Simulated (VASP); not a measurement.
# KMgBr3 (P1) in VASP: notebook

The runs below take KMgBr3 through single point, with LDA.

All numbers are computed with VASP 6.6.1; they aren't measurements. Logs are shortened: lines on timing, memory, paths and dates and some standing lists are left out, and cuts for length are marked.

**1. The cell of the first run**

The typed cell holds 5 atoms: a = 4.808 Å, b = 4.744 Å, c = 4.745 Å, α = 89.56°, β = 90.04°, γ = 89.46°.

**2. Single point, LDA**

Contents of INCAR:

```
SYSTEM = KMgBr3
PREC = Accurate
ENCUT = 520
EDIFF = 1E-6
ISMEAR = -1
SIGMA = 0.1
LREAL = .FALSE.
LASPH = .TRUE.
NELM = 100
ALGO = Normal
ISIF = 2
LWAVE = .FALSE.
LCHARG = .FALSE.
GGA = CA
NBANDS = 24
```

Contents of KPOINTS:

```
Automatic mesh
0
Gamma
  4 4 4
  0 0.5 0.5
```

Contents of POSCAR:

```
KMgBr3
1.0
    4.8079810900      0.0225884600     -0.0016630900
    0.0225884600      4.7437946100      0.0180561000
   -0.0016630900      0.0180561000      4.7445300100
K Mg Br
1 1 3
Direct
    0.5084850000      0.5234510000      0.4942420000
    0.0085720000      0.0046090000      0.9810590000
    0.4928650000      0.9880930000      0.9926900000
    0.9819930000      0.5036020000      0.9930210000
    0.9957750000      0.9969900000      0.4834040000
```

Potentials or basis: VASP PAW LDA potentials, release 64 (K_sv, Mg, Br).

The run is started by

```sh
cat potpaw_LDA.64/K_sv/POTCAR potpaw_LDA.64/Mg/POTCAR potpaw_LDA.64/Br/POTCAR > POTCAR
mpirun -np 1 vasp_std > vasp.out
```

OUTCAR:

```text
SYSTEM = KMgBr3
   PREC = Accurate
   ENCUT = 520
   EDIFF = 1E-6
   ISMEAR = -1
   LREAL = .FALSE.
   LASPH = .TRUE.
   NELM = 100
   ISIF = 2
   GGA = CA

 ion  position               nearest neighbor table
   1  0.508  0.523  0.494-   3 3.23   3 3.25   5 3.26   4 3.28   4 3.29
   2  0.009  0.005  0.981-   3 2.33   5 2.36   4 2.37   4 2.38   5 2.38   3 2.48
   3  0.493  0.988  0.993-   2 2.33   2 2.48   1 3.23   1 3.25
   4  0.982  0.504  0.993-   2 2.37   2 2.38   1 3.28   1 3.29
   5  0.996  0.997  0.483-   2 2.36   2 2.38   1 3.26

  LATTYP: Found a triclinic cell.
 ALAT       =     8.2614987013
 B/A-ratio  =     0.5819808987
 C/A-ratio  =     0.5742982999
 COS(alpha) =     0.0006785379
 COS(beta)  =     0.5703233812
 COS(gamma) =     0.5878016329

  Lattice vectors:

 A1 = (   4.8322326400,   4.7483269700,  -4.7281370000)
 A2 = (   4.8079810900,   0.0225884600,  -0.0016630900)
 A3 = (   0.0016630900,  -0.0180561000,  -4.7445300100)

Analysis of symmetry for initial positions (statically):
=====================================================================
 Subroutine PRICEL returns:
 Original cell was already a primitive cell.

 Routine SETGRP: Setting up the symmetry group for a
 triclinic supercell.

 Subroutine GETGRP returns: Found  1 space group operations
 (whereof  1 operations were pure point group operations)
 out of a pool of  2 trial point group operations.

The static configuration has the point symmetry C_1 .

Analysis of symmetry for dynamics (positions and initial velocities):
=====================================================================
 Subroutine PRICEL returns:
 Original cell was already a primitive cell.

 Routine SETGRP: Setting up the symmetry group for a
 triclinic supercell.

 Subroutine GETGRP returns: Found  1 space group operations
 (whereof  1 operations were pure point group operations)
 out of a pool of  2 trial point group operations.

The dynamic configuration has the point symmetry C_1 .

 Subroutine INISYM returns: Found  1 space group operations
 (whereof  1 operations are pure point group operations),
 and found     1 'primitive' translations

----------------------------------------------------------------------------------------

[... 88 lines left out ...]
 SYSTEM =  KMgBr3
   PREC   = accura    normal or accurate (medium, high low for compatibility)
   ISTART =      0    job   : 0-new  1-cont  2-samecut
   ICHARG =      2    charge: 1-file 2-atom 10-const
   ISPIN  =      1    spin polarized calculation?
   LNONCOLLINEAR =      F non collinear calculations
   LSORBIT =      F    spin-orbit coupling
   LASPH  =      T    aspherical Exc in radial PAW
   ENCUT  =  520.0 eV  38.22 Ry    6.18 a.u.   8.94  8.82  8.82*2*pi/ulx,y,z
   NELM   =    100;   NELMIN=  2; NELMDL= -5     # of ELM steps
   EDIFF  = 0.1E-05   stopping-criterion for ELM
   LREAL  =      F    real-space projection
   EDIFFG = 0.1E-04   stopping-criterion for IOM
   NSW    =      0    number of steps for IOM
   IBRION =     -1    ionic relax: 0-MD 1-quasi-New 2-CG
   NFREE  =      0    steps in history (QN), initial steepest desc. (CG)
   ISIF   =      2    stress and relaxation
   ISYM   =      2    0-nonsym 1-usesym 2-fastsym
   POTIM  = 0.5000    time-step for ionic-motion
   TEBEG  =    0.0;   TEEND  =   0.0 temperature during run
   PSTRESS=    0.0 pullay stress
   NELECT =      32.0000    total number of electrons
   NUPDOWN=      -1.0000    fix difference up-down
   EMIN   =  10.00;   EMAX   =-10.00  energy-range for DOS
   EFERMI =   0.00;   METHOD = LEGACY
   ISMEAR =    -1;   SIGMA  =   0.10  broadening in eV -4-tet -1-fermi 0-gaus
   EFERMI_NEDOS =   21; number of points for ismear=-14 and -15
   IALGO  =     38    algorithm
   IMIX   =      4    mixing-type and parameters
     AMIX     =   0.40;   BMIX     =  1.00
     AMIX_MAG =   1.60;   BMIX_MAG =  1.00
  volume/ion in A,a.u.               =      21.64       146.05
  Fermi-wavevector in a.u.,A,eV,Ry     =   1.090694  2.061113 16.185671  1.189613
  Thomas-Fermi vector in A             =   2.226924
   LORBIT       =      0    0 simple, 1 ext, 2 COOP (PROOUT), +10 PAW based schemes
   GGA     = CA    functional components
   LHFCALC =     F    Hartree Fock is set to
   AEXX    =    0.0000 exact exchange contribution
   IVDW    =     0    specifies the selected vdW correction
   LEPSILON=     F    determine dielectric tensor
   LRPA    =     F    only Hartree local field effects (RPA)
 non-spin polarized calculation
  energy-cutoff  :      520.00
  volume of cell :      108.21
 maximum number of plane-waves:      2936
   NGX = 17   NGY = 17   NGZ = 17

 number of electron      32.0000004 magnetization

 Free energy of the ion-electron system (eV)
  ---------------------------------------------------
  ext. energy  EPLUGINS =         0.00000000
  ---------------------------------------------------
  free energy    TOTEN  =       -16.16907479 eV

  energy without entropy =      -16.16907479  energy(sigma->0) =      -16.16907479

 E-fermi :   4.3307     XC(G=0):  -9.8514

 val. band max:        2.3148612411   @ k =   0.5000  -0.3750   0.3750
 cond. band min:       6.2220164436   @ k =  -0.0000   0.1250   0.1250
 fundamental gap:      3.9071552025
 Fermi energy:         4.3306974708

 k-point     1 :      -0.0000    0.1250    0.1250
  band No.  band energies     occupation
      1     -25.9407      2.00000
      2     -12.8441      2.00000
      3     -11.3661      2.00000
      4     -11.2985      2.00000
      5      -9.7219      2.00000
      6      -9.7056      2.00000
[... 637 lines left out ...]
     23      10.8565      0.00000
     24      11.3590      0.00000

 [... further k-points ...]
[... 5 lines left out ...]
  --------------------------------------------------------------------------------------
  -------------------------------------------------------------------------------------
  Total        9.1576729      9.7958000      9.9123455     -0.2442940     -0.1218008      0.0485286
  in kB      135.5907140    145.0389786    146.7645784     -3.6170753     -1.8034115      0.7185254
  external PRESSURE =     142.4647570 kB  Pullay stress =       0.0000000 kB

 VOLUME and BASIS-vectors are now :
 -----------------------------------------------------------------------------
  energy-cutoff  :      520.00
  volume of cell :      108.21
      direct lattice vectors                 reciprocal lattice vectors
     4.807981090  0.022588460 -0.001663090     0.207992188 -0.000990685  0.000076677
     0.022588460  4.743794610  0.018056100    -0.000990685  0.210809479 -0.000802618
    -0.001663090  0.018056100  4.744530010     0.000076677 -0.000802618  0.210772114

 POSITION                                       TOTAL-FORCE (eV/Angst)
 -----------------------------------------------------------------------------------
      2.45579      2.50355      2.35355        -0.102798     -0.198694     -0.010296
      0.03969      0.03977      4.65473        -0.648341      0.082283      0.017289
      2.39035      4.71637      4.72687         0.788432      0.191036     -0.041754
      4.73113      2.42910      4.71888         0.019131     -0.185857     -0.033420
      4.80938      4.76074      2.30987        -0.056424      0.111232      0.068181
 -----------------------------------------------------------------------------------
    total drift:                               -0.000166      0.000149      0.000007

  FREE ENERGIE OF THE ION-ELECTRON SYSTEM (eV)
  ---------------------------------------------------
  free  energy   TOTEN  =       -16.1690747934 eV

  energy  without entropy=      -16.1690747904  energy(sigma->0) =      -16.16907479
```

OSZICAR:

```text
N       E                     dE             d eps       ncg     rms          rms(c)
DAV:   1     0.218693569260E+03    0.21869E+03   -0.14129E+04  1536   0.117E+03
DAV:   2    -0.782137729504E+00   -0.21948E+03   -0.20760E+03  2088   0.281E+02
DAV:   3    -0.161798346031E+02   -0.15398E+02   -0.15332E+02  2440   0.669E+01
DAV:   4    -0.165284304120E+02   -0.34860E+00   -0.34818E+00  2328   0.910E+00
DAV:   5    -0.165363702461E+02   -0.79398E-02   -0.79396E-02  2184   0.912E-01    0.669E+00
DAV:   6    -0.162399262927E+02    0.29644E+00   -0.37722E-01  1944   0.256E+00    0.437E+00
DAV:   7    -0.161724886850E+02    0.67438E-01   -0.26863E-01  2000   0.222E+00    0.124E+00
DAV:   8    -0.161690766244E+02    0.34121E-02   -0.28526E-02  2056   0.823E-01    0.120E-01
DAV:   9    -0.161690789334E+02   -0.23090E-05   -0.50225E-04  2152   0.120E-01    0.599E-02
DAV:  10    -0.161690757447E+02    0.31887E-05   -0.40456E-05  2192   0.351E-02    0.160E-02
DAV:  11    -0.161690747934E+02    0.95131E-06   -0.42687E-06  2064   0.101E-02
   1 F= -.16169075E+02 E0= -.16169075E+02  d E =-.301662E-08
```

stdout:

```text
POSCAR found type information on POSCAR K MgBr
 POSCAR found :  3 types and       5 ions
 scaLAPACK will be used
 LDA part: xc-table for (Slater(with rela. corr.)+CA(PZ))
 , standard interpolation
 POSCAR, INCAR and KPOINTS ok, starting setup
 FFT: planning ... GRIDC
 FFT: planning ... GRID_SOFT
 FFT: planning ... GRID
 WAVECAR not read
 entering main loop
```

Run time: 37 s. Hardware: 1 thread of Intel Xeon Platinum 8488C (Sapphire Rapids), shared host; peak memory 0.22 GiB.

What came out:

```
Free energy            : -16.1691 eV
Pressure               : 14.2 GPa
Largest force          : 0.812 eV/Å
Band gap on the k mesh : 3.91 eV, indirect (least direct gap 4.40 eV)
```

Forces in eV/Å, atoms in the order of the input:
```
K   -0.103 -0.199 -0.010
Mg  -0.648  0.082  0.017
Br   0.788  0.191 -0.042
Br   0.019 -0.186 -0.033
Br  -0.056  0.111  0.068
```

Levels at points of the mesh, in eV from the valence-band top:
| k point | band 12 | band 13 | band 14 | band 15 | band 16 | band 17 | band 18 | band 19 | band 20 | band 21 |
| --- | --- | --- | --- | --- | --- | --- | --- | --- | --- | --- |
| (0.00, 0.12, 0.12) | -1.44 | -1.24 | -1.11 | -0.68 | -0.50 | 3.91 | 5.54 | 5.63 | 5.71 | 5.98 |

A k mesh can miss the band edges. A hybrid or GW would open this gap; LDA tends to underestimate it.

**3. Single point, LDA, collinear spin, ferrimagnetic start**

Contents of INCAR:

```
SYSTEM = KMgBr3
PREC = Accurate
ENCUT = 520
EDIFF = 1E-7
ISMEAR = -1
SIGMA = 0.1
LREAL = .False.
LASPH = .True.
NELM = 150
ALGO = Normal
ISIF = 2
LWAVE = .False.
LCHARG = .False.
ISPIN = 2
MAGMOM = 2 -0.5 2 1 4
LORBIT = 11
GGA = CA
NBANDS = 28
```

KPOINTS is that of step 2.

POSCAR is that of step 2.

Potentials or basis: VASP PAW LDA potentials, release 64 (K_sv, Mg, Br).

The run is started by

```sh
cat potpaw_LDA.64/K_sv/POTCAR potpaw_LDA.64/Mg/POTCAR potpaw_LDA.64/Br/POTCAR > POTCAR
mpirun -np 1 vasp_std > vasp.out
```

Wall time 2.3 min (1 thread of Intel Xeon Platinum 8488C (Sapphire Rapids), shared host); peak memory 0.28 GiB.

It converged, with:

- Free energy: -16.1691 eV
- Pressure: 14.2 GPa
- Largest force: 0.812 eV/Å
- Band gap on the k mesh: 3.91 eV, indirect (least direct gap 4.40 eV)
- Net moment: 0.00 μB per cell
- Valence electrons inside the program's atomic spheres: K 7.55; Mg 0.48; Br 5.02

Forces in eV/Å, atoms in the order of the input:
```
K   -0.103 -0.199 -0.010
Mg  -0.648  0.082  0.017
Br   0.789  0.191 -0.042
Br   0.019 -0.186 -0.033
Br  -0.056  0.111  0.068
```

Stress tensor (GPa, compression positive):
```
13.56 -0.36  0.07
-0.36 14.51 -0.18
 0.07 -0.18 14.68
```

Levels at points of the mesh, in eV from the valence-band top:
Spin up:
| k point | band 13 | band 14 | band 15 | band 16 | band 17 | band 18 | band 19 | band 20 |
| --- | --- | --- | --- | --- | --- | --- | --- | --- |
| (0.00, 0.12, 0.12) | -1.24 | -1.11 | -0.68 | -0.50 | 3.91 | 5.54 | 5.63 | 5.71 |
Spin down:
```
           k point  band 12  band 13  band 14  band 15  band 16  band 17  band 18  band 19  band 20  band 21
(0.00, 0.12, 0.12)    -1.44    -1.24    -1.11    -0.68    -0.50     3.91     5.54     5.63     5.71     5.98
```

**4. Single point, LDA**

Contents of INCAR:

```
ALGO = Normal
EDIFF = 1E-6
ENCUT = 520
ISIF = 2
ISMEAR = -1
ISYM = 0
LASPH = T
LCHARG = F
LREAL = F
LWAVE = F
NBANDS = 24
NELM = 100
PREC = Accurate
SIGMA = 0.1
```

KPOINTS is that of step 3.

POSCAR is that of step 3.

The run is started by

```sh
cat potpaw_LDA.64/K_sv/POTCAR potpaw_LDA.64/Mg/POTCAR potpaw_LDA.64/Br/POTCAR > POTCAR
mpirun -np 1 vasp_std > vasp.out
```

Wall time 46 s (1 thread of Intel Xeon Platinum 8488C (Sapphire Rapids), shared host); peak memory 0.22 GiB.

Results (log left out):

| Property | Result |
| --- | --- |
| Free energy | -16.1691 eV |
| Pressure | 14.2 GPa |
| Largest force | 0.812 eV/Å |
| Band gap on the k mesh | 3.91 eV, indirect (least direct gap 4.40 eV) |

Forces on the atoms (eV/Å):
```
K   -0.103 -0.199 -0.010
Mg  -0.648  0.082  0.017
Br   0.788  0.191 -0.042
Br   0.019 -0.186 -0.033
Br  -0.056  0.111  0.068
```

Stress tensor (GPa, compression positive):
```
13.56 -0.36  0.07
-0.36 14.50 -0.18
 0.07 -0.18 14.68
```

Levels at points of the mesh, in eV from the valence-band top:
| k point | band 14 | band 15 | band 16 | band 17 | band 18 | band 19 |
| --- | --- | --- | --- | --- | --- | --- |
| (0.00, 0.12, 0.12) | -1.11 | -0.68 | -0.50 | 3.91 | 5.54 | 5.63 |

A k mesh can miss the band edges. LDA gaps usually lie below the measured ones, often by a third to a half.
